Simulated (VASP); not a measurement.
# Al3Cu (Cmmm) in VASP: single point with PBE

Aim: the single point of Al3Cu with PBE.

All numbers are computed with VASP 6.6.1; they aren't measurements. Logs are shortened: lines on timing, memory, paths and dates and some standing lists are left out, and cuts for length are marked.

### 1 The cell of the first run

It takes space group Cmmm (No. 65, orthorhombic). The conventional cell has a = 5.759 Å, b = 6.580 Å, c = 3.514 Å, α = 90.00°, β = 90.00°, γ = 90.00°. Al (site symmetry 2mm) has 2 Al at 1.88 to 1.94 Å and 2 Cu at 1.99 Å within 2.5 Å. Within 2.6 Å of Al (site symmetry mmm) lie 2 Al at 1.94 Å. Cu (site symmetry mmm) has 4 Al at 1.99 Å within 2.6 Å.

### 2 Single point, PBE

Contents of INCAR:

```
SYSTEM = Al3Cu
PREC = Accurate
ENCUT = 520
EDIFF = 1E-7
ISMEAR = 0
SIGMA = 0.1
LREAL = .False.
LASPH = .True.
NELM = 60
ALGO = Fast
ISIF = 2
LWAVE = .False.
LCHARG = .False.
GGA = PE
NBANDS = 18
```

Contents of KPOINTS:

```
regular mesh
0
Gamma
  4 4 6
  0 0 0
```

Contents of POSCAR:

```
Al3Cu
1.0
    2.8794411500     -3.2900926900      0.0000000000
    2.8794411500      3.2900926900      0.0000000000
    0.0000000000      0.0000000000      3.5141248400
Al Cu
3 1
Direct
    0.8365818700      0.8365818700      0.0000000000
    0.1634181300      0.1634181300      0.0000000000
    0.5000000000      0.5000000000      0.0000000000
    0.0000000000      0.0000000000      0.5000000000
```

Potentials or basis: VASP PAW PBE potentials, release 64 (Al, Cu).

Launch:

```
> cat potpaw_PBE.64/Al/POTCAR potpaw_PBE.64/Cu/POTCAR > POTCAR
> mpirun -np 1 vasp_std > vasp.out
```

OUTCAR:

```text
SYSTEM = Al3Cu
   PREC = Accurate
   ENCUT = 520
   EDIFF = 1E-7
   ISMEAR = 0
   LREAL = .False.
   LASPH = .True.
   NELM = 60
   ISIF = 2
   GGA = PE

 ion  position               nearest neighbor table
   1  0.837  0.837  0.000-   2 1.88   3 1.94   4 1.99   4 1.99
   2  0.163  0.163  0.000-   1 1.88   3 1.94   4 1.99   4 1.99
   3  0.500  0.500  0.000-   1 1.94   2 1.94
   4  0.000  0.000  0.500-   1 1.99   2 1.99   1 1.99   2 1.99

  LATTYP: Found a base centered orthorhombic cell.
 ALAT       =     5.7588823000
 B/A-ratio  =     1.1426150140
 C/A-ratio  =     0.6102095262

  Lattice vectors:

 A1 = (   2.8794411500,  -3.2900926900,   0.0000000000)
 A2 = (   2.8794411500,   3.2900926900,   0.0000000000)
 A3 = (   0.0000000000,   0.0000000000,   3.5141248400)

Analysis of symmetry for initial positions (statically):
=====================================================================
 Subroutine PRICEL returns:
 Original cell was already a primitive cell.

 Routine SETGRP: Setting up the symmetry group for a
 base centered orthorhombic supercell.

 Subroutine GETGRP returns: Found  8 space group operations
 (whereof  8 operations were pure point group operations)
 out of a pool of  8 trial point group operations.

The static configuration has the point symmetry D_2h.

Analysis of symmetry for dynamics (positions and initial velocities):
=====================================================================
 Subroutine PRICEL returns:
 Original cell was already a primitive cell.

 Routine SETGRP: Setting up the symmetry group for a
 base centered orthorhombic supercell.

 Subroutine GETGRP returns: Found  8 space group operations
 (whereof  8 operations were pure point group operations)
 out of a pool of  8 trial point group operations.

The dynamic configuration has the point symmetry D_2h.

 Subroutine INISYM returns: Found  8 space group operations
 (whereof  8 operations are pure point group operations),
 and found     1 'primitive' translations

----------------------------------------------------------------------------------------

                                     Primitive cell

  volume of cell :      66.5830

  direct lattice vectors                    reciprocal lattice vectors
     2.879441150 -3.290092690  0.000000000     0.173644806 -0.151971402  0.000000000
     2.879441150  3.290092690  0.000000000     0.173644806  0.151971402  0.000000000
     0.000000000  0.000000000  3.514124840     0.000000000  0.000000000  0.284565872

  length of vectors
     4.372172371  4.372172371  3.514124840     0.230754904  0.230754904  0.284565872

  position of ions in fractional coordinates (direct lattice)
     0.836581870  0.836581870  0.000000000
     0.163418130  0.163418130  0.000000000
     0.500000000  0.500000000  0.000000000
     0.000000000  0.000000000  0.500000000

  ion indices of the primitive-cell ions
   primitive index   ion index
                 1           1
                 2           2
                 3           3
                 4           4

----------------------------------------------------------------------------------------

 KPOINTS: regular mesh

Automatic generation of k-mesh.
 Grid dimensions read from file:
 generate k-points for:    4    4    6

 Generating k-lattice:

  Cartesian coordinates                     Fractional coordinates (reciprocal lattice)
     0.043411202 -0.037992851  0.000000000     0.250000000  0.000000000  0.000000000
     0.043411202  0.037992851  0.000000000     0.000000000  0.250000000  0.000000000
     0.000000000  0.000000000  0.047427645     0.000000000  0.000000000  0.166666667

  Length of vectors
     0.057688726  0.057688726  0.047427645

  Shift w.r.t. Gamma in fractional coordinates (k-lattice)
     0.000000000  0.000000000  0.000000000

 Subroutine IBZKPT returns following result:
 ===========================================

 Found     28 irreducible k-points:

 Following reciprocal coordinates:
            Coordinates               Weight
  0.000000  0.000000  0.000000      1.000000
  0.250000  0.000000  0.000000      4.000000
  0.500000  0.000000  0.000000      2.000000
  0.250000  0.250000  0.000000      2.000000
  0.500000  0.250000  0.000000      4.000000
 -0.250000  0.250000  0.000000      2.000000
[... 16 lines left out ...]
  0.250000  0.000000  0.500000      4.000000
  0.500000  0.000000  0.500000      2.000000
 [... further k-points ...]
   k-points           NKPTS =     28   k-points in BZ     NKDIM =     28   number of bands    NBANDS=     18
   number of dos      NEDOS =    301   number of ions     NIONS =      4
   total plane-waves  NPLWV =  36288
   dimension x,y,z NGX =    36 NGY =   36 NGZ =   28
   dimension x,y,z NGXF=    72 NGYF=   72 NGZF=   56
   ions per type =               3   1
   NGX,Y,Z   is equivalent  to a cutoff of  13.69, 13.69, 13.25 a.u.
   NGXF,Y,Z  is equivalent  to a cutoff of  27.38, 27.38, 26.49 a.u.
 SYSTEM =  Al3Cu
   PREC   = accura    normal or accurate (medium, high low for compatibility)
   ISTART =      0    job   : 0-new  1-cont  2-samecut
   ICHARG =      2    charge: 1-file 2-atom 10-const
   ISPIN  =      1    spin polarized calculation?
   LNONCOLLINEAR =      F non collinear calculations
   LSORBIT =      F    spin-orbit coupling
   LASPH  =      T    aspherical Exc in radial PAW
   ENCUT  =  520.0 eV  38.22 Ry    6.18 a.u.   8.13  8.13  6.53*2*pi/ulx,y,z
   NELM   =     60;   NELMIN=  2; NELMDL= -5     # of ELM steps
   EDIFF  = 0.1E-06   stopping-criterion for ELM
   LREAL  =      F    real-space projection
   EDIFFG = 0.1E-05   stopping-criterion for IOM
   NSW    =      0    number of steps for IOM
   IBRION =     -1    ionic relax: 0-MD 1-quasi-New 2-CG
   NFREE  =      0    steps in history (QN), initial steepest desc. (CG)
   ISIF   =      2    stress and relaxation
   ISYM   =      2    0-nonsym 1-usesym 2-fastsym
   POTIM  = 0.5000    time-step for ionic-motion
   TEBEG  =    0.0;   TEEND  =   0.0 temperature during run
   PSTRESS=    0.0 pullay stress
   NELECT =      20.0000    total number of electrons
   NUPDOWN=      -1.0000    fix difference up-down
   EMIN   =  10.00;   EMAX   =-10.00  energy-range for DOS
   EFERMI =   0.00;   METHOD = LEGACY
   ISMEAR =     0;   SIGMA  =   0.10  broadening in eV -4-tet -1-fermi 0-gaus
   EFERMI_NEDOS =   21; number of points for ismear=-14 and -15
   IALGO  =     68    algorithm
   IMIX   =      4    mixing-type and parameters
     AMIX     =   0.40;   BMIX     =  1.00
     AMIX_MAG =   1.60;   BMIX_MAG =  1.00
  volume/ion in A,a.u.               =      16.65       112.33
  Fermi-wavevector in a.u.,A,eV,Ry     =   1.096386  2.071870 16.355063  1.202063
  Thomas-Fermi vector in A             =   2.232728
   LORBIT       =      0    0 simple, 1 ext, 2 COOP (PROOUT), +10 PAW based schemes
   GGA     = PE    functional components
   LHFCALC =     F    Hartree Fock is set to
   AEXX    =    0.0000 exact exchange contribution
   IVDW    =     0    specifies the selected vdW correction
   LEPSILON=     F    determine dielectric tensor
   LRPA    =     F    only Hartree local field effects (RPA)
 non-spin polarized calculation
 RMM-DIIS sequential band-by-band and
 Gauss-broadening in eV      SIGMA  =   0.10
  energy-cutoff  :      520.00
  volume of cell :       66.58
 maximum number of plane-waves:      1812
 NGX is ok and might be reduce to    36
   NGX = 17   NGY = 17   NGZ = 13

 number of electron      19.9999984 magnetization

 Free energy of the ion-electron system (eV)
  ---------------------------------------------------
  ext. energy  EPLUGINS =         0.00000000
  ---------------------------------------------------
  free energy    TOTEN  =        -2.05075982 eV

  energy without entropy =       -2.04129274  energy(sigma->0) =       -2.04602628

 E-fermi :   6.2474     XC(G=0):  -9.8775

 val. band max:        6.2389571046   @ k =   0.2500   0.0000   0.3333
 cond. band min:       6.2814864011   @ k =   0.2500   0.0000   0.3333
 fundamental gap:      0.0425292965
 Fermi energy:         6.2473682425

 k-point     1 :       0.0000    0.0000    0.0000
  band No.  band energies     occupation
      1      -4.1101      2.00000
      2      -0.0803      2.00000
      3       1.0109      2.00000
      4       1.6598      2.00000
      5       2.0031      2.00000
      6       2.2162      2.00000
[... 10 lines left out ...]
     17      13.3913      0.00000
     18      13.4211      0.00000

 k-point     2 :       0.2500    0.0000    0.0000
  band No.  band energies     occupation
      1      -3.7458      2.00000
      2      -0.4858      2.00000
      3       0.9993      2.00000
      4       1.3996      2.00000
      5       1.6494      2.00000
      6       2.0683      2.00000
[... 10 lines left out ...]
     17      14.1548      0.00000
     18      14.1574      0.00000

 k-point     3 :       0.5000    0.0000    0.0000
  band No.  band energies     occupation
      1      -3.1620      2.00000
      2      -1.3054      2.00000
      3       0.9875      2.00000
      4       1.0037      2.00000
      5       1.6398      2.00000
      6       2.0529      2.00000
[... 10 lines left out ...]
     17      14.6639      0.00000
     18      14.8209      0.00000

 k-point     4 :       0.2500    0.2500    0.0000
  band No.  band energies     occupation
      1      -3.3103      2.00000
      2      -0.8718      2.00000
      3       0.9881      2.00000
      4       1.2271      2.00000
      5       1.6399      2.00000
      6       1.8961      2.00000
[... 10 lines left out ...]
     17      13.1266      0.00000
     18      14.8618      0.00000

 k-point     5 :       0.5000    0.2500    0.0000
  band No.  band energies     occupation
      1      -3.0138      2.00000
      2      -0.8568      2.00000
      3       0.9840      2.00000
      4       0.9975      2.00000
      5       1.6291      2.00000
      6       1.9776      2.00000
[... 10 lines left out ...]
     17      13.5223      0.00000
     18      14.9359      0.00000

 k-point     6 :      -0.2500    0.2500    0.0000
  band No.  band energies     occupation
      1      -3.5542      2.00000
      2      -0.2456      2.00000
      3       0.9956      2.00000
      4       1.4108      2.00000
      5       1.6378      2.00000
      6       2.1442      2.00000
[... 10 lines left out ...]
     17      13.4366      0.00000
     18      16.2441      0.00000

 k-point     7 :       0.5000    0.5000    0.0000
  band No.  band energies     occupation
      1      -2.8394      2.00000
      2      -0.0748      2.00000
      3       0.8602      2.00000
      4       0.9802      2.00000
      5       1.6191      2.00000
      6       1.6270      2.00000
[... 10 lines left out ...]
     17      13.2637      0.00000
     18      14.0733      0.00000

 k-point     8 :       0.0000    0.0000    0.1667
  band No.  band energies     occupation
      1      -3.7805      2.00000
      2       0.1280      2.00000
      3       0.8392      2.00000
      4       1.5164      2.00000
      5       2.0424      2.00000
      6       2.2029      2.00000
[... 10 lines left out ...]
     17      13.9170      0.00000
     18      14.3535      0.00000
[... 229 lines left out ...]
     17      15.5825      0.00000
     18      16.0170      0.00000

 k-point    20 :      -0.2500    0.2500    0.3333
  band No.  band energies     occupation
      1      -2.2691      2.00000
      2       0.4392      2.00000
      3       0.4644      2.00000
      4       1.2796      2.00000
      5       1.9057      2.00000
      6       2.1760      2.00000
[... 10 lines left out ...]
     17      15.1555      0.00000
     18      15.7950      0.00000

 k-point    21 :       0.5000    0.5000    0.3333
  band No.  band energies     occupation
      1      -1.4588      2.00000
      2       0.2619      2.00000
      3       0.7732      2.00000
      4       0.8418      2.00000
      5       2.0315      2.00000
      6       2.3005      2.00000
[... 10 lines left out ...]
     17      14.5202      0.00000
     18      17.8566      0.00000

 k-point    22 :       0.0000    0.0000    0.5000
  band No.  band energies     occupation
      1      -1.9868      2.00000
      2       0.1770      2.00000
      3       0.5090      2.00000
      4       1.1437      2.00000
      5       1.1744      2.00000
      6       2.1605      2.00000
[... 10 lines left out ...]
     17      12.6052      0.00000
     18      14.3525      0.00000

 k-point    23 :       0.2500    0.0000    0.5000
  band No.  band energies     occupation
      1      -1.5910      2.00000
      2       0.3250      2.00000
      3       0.3528      2.00000
      4       1.1008      2.00000
      5       1.3473      2.00000
      6       2.1877      2.00000
[... 10 lines left out ...]
     17      13.7987      0.00000
     18      14.4543      0.00000

 k-point    24 :       0.5000    0.0000    0.5000
  band No.  band energies     occupation
      1      -0.6383      2.00000
      2      -0.4480      2.00000
      3       0.4423      2.00000
      4       1.0129      2.00000
      5       1.7133      2.00000
      6       1.9895      2.00000
[... 10 lines left out ...]
     17      11.9300      0.00000
     18      15.6210      0.00000

 [... further k-points ...]
[... 5 lines left out ...]
  --------------------------------------------------------------------------------------
  -------------------------------------------------------------------------------------
  Total       71.1754958     -3.6847675     30.4421107      0.0000000      0.0000000      0.0000000
  in kB     1712.6852673    -88.6660079    732.5239394      0.0000000      0.0000000      0.0000000
  external PRESSURE =     785.5143996 kB  Pullay stress =       0.0000000 kB

 VOLUME and BASIS-vectors are now :
 -----------------------------------------------------------------------------
  energy-cutoff  :      520.00
  volume of cell :       66.58
      direct lattice vectors                 reciprocal lattice vectors
     2.879441150 -3.290092690  0.000000000     0.173644806 -0.151971402  0.000000000
     2.879441150  3.290092690  0.000000000     0.173644806  0.151971402  0.000000000
     0.000000000  0.000000000  3.514124840     0.000000000  0.000000000  0.284565872

 POSITION                                       TOTAL-FORCE (eV/Angst)
 -----------------------------------------------------------------------------------
      4.81778      0.00000      0.00000        -5.364807      0.000000      0.000000
      0.94111      0.00000      0.00000         5.364807      0.000000      0.000000
      2.87944      0.00000      0.00000         0.000000      0.000000      0.000000
      0.00000      0.00000      1.75706         0.000000      0.000000      0.000000
 -----------------------------------------------------------------------------------
    total drift:                               -0.000000     -0.000000      0.000000

  FREE ENERGIE OF THE ION-ELECTRON SYSTEM (eV)
  ---------------------------------------------------
  free  energy   TOTEN  =        -2.0507598218 eV

  energy  without entropy=       -2.0412927421  energy(sigma->0) =       -2.04602628
```

Wall time 26 s (1 thread of Intel Xeon 6975P-C, shared host); peak memory 0.2 GiB.

What came out:

```yaml
Free_energy: -2.0508 eV
Pressure: 78.6 GPa
Largest_force: 5.365 eV/Å
Band_gap_on_the_k_mesh: zero (band 10 reaches 7.56 eV, above the bottom of band 11 at 5.13 eV)
```

Forces in eV/Å, atoms in the order of the input:
```
Al  -5.365  0.000  0.000
Al   5.365  0.000  0.000
Al   0.000  0.000  0.000
Cu   0.000  0.000  0.000
```

Levels at points of the mesh, in eV from the Fermi level:
| k point | band 6 | band 7 | band 8 | band 9 | band 10 | band 11 | band 12 | band 13 | band 14 | band 15 |
| --- | --- | --- | --- | --- | --- | --- | --- | --- | --- | --- |
| (0.00, 0.00, 0.00) | -4.03 | -3.58 | -2.33 | -0.87 | 0.33 | 0.55 | 2.64 | 3.91 | 5.17 | 5.37 |
| (0.50, 0.00, 0.00) | -4.19 | -3.90 | -1.20 | -0.23 | 0.16 | 1.04 | 1.73 | 3.61 | 5.38 | 5.74 |
| (0.50, 0.50, 0.00) | -4.62 | -3.96 | -3.81 | -3.62 | 1.31 | 4.66 | 5.31 | 5.63 | 5.97 | 6.17 |
| (0.00, 0.00, 0.50) | -4.09 | -3.79 | -2.63 | -1.09 | 0.40 | 1.30 | 1.41 | 1.71 | 3.88 | 4.54 |
| (0.50, 0.00, 0.50) | -4.26 | -4.03 | -3.42 | -2.86 | -0.32 | 0.91 | 1.69 | 3.15 | 4.96 | 5.18 |
| (0.50, 0.50, 0.50) | -4.09 | -3.94 | -3.00 | -2.53 | -1.76 | -1.11 | -0.18 | 0.18 | 7.53 | 7.68 |

Caveat: the k points lie up to 0.36 Å⁻¹ apart; forces of over 1 eV/Å act on the atoms, so gaps and moduli don't describe the material at rest.
